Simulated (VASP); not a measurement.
Write the native input for VASP 6.6.1 that does the following.

```
Task                   : single point
Functional             : PBE
Potentials or basis    : VASP PAW PBE potentials, release 64 (O, Li_sv)
Cutoff                 : 750 eV
k mesh                 : 10 × 10 × 10
Occupations            : gaussian, width 0.013 eV
Spin                   : no spin polarisation
Dipole correction      : no
Further INCAR settings : ALGO = Normal; EDIFF = 1e-06; NBANDS = 13
```

The structure of Li2O lies in POSCAR:

```
Li2O
1.0
    0.0000000000      2.3268543819      2.3268543819
    2.3268543819      0.0000000000      2.3268543819
    2.3268543819      2.3268543819      0.0000000000
O Li
1 2
Direct
    0.0000000000      0.0000000000      0.0000000000
    0.2500000000      0.2500000000      0.2500000000
    0.7500000000      0.7500000000      0.7500000000
```

The input as run:

INCAR

```
SYSTEM = Li2O
ALGO     = Normal         ! electronic algorithm
EDIFF    = 1E-6           ! SCF threshold, eV
ENCUT    = 750            ! plane-wave cutoff, eV
GGA      = PE             ! functional
GGA_COMPAT= .False.      
ISIF     = 2              ! what is computed and relaxed
ISMEAR   = 0              ! smearing method
LASPH    = .True.         ! aspherical terms in the spheres
LCHARG   = .False.        ! write CHGCAR
LREAL    = .False.        ! projectors in reciprocal space
LWAVE    = .False.        ! write WAVECAR
NBANDS   = 13             ! bands
NELM     = 120            ! most SCF steps
PREC     = Accurate       ! precision mode
SIGMA    = 0.013000000000000001 ! smearing width, eV
```

KPOINTS

```
k-points
0
Gamma
  10 10 10
  0 0 0
```

Potentials or basis: VASP PAW PBE potentials, release 64 (O, Li_sv).

Command:

```console
$ cat potpaw_PBE.64/O/POTCAR potpaw_PBE.64/Li_sv/POTCAR > POTCAR
$ mpirun -np 1 vasp_std > vasp.out
```

Results of the run:

```json
{"Pressure": "-1.7 GPa", "Band gap on the k mesh": "4.94 eV, indirect (least direct gap 5.11 eV)"}
```

Run time: 45 s on 1 thread of Intel Xeon 8259CL, with other jobs on the host, peak memory 0.17 GiB.
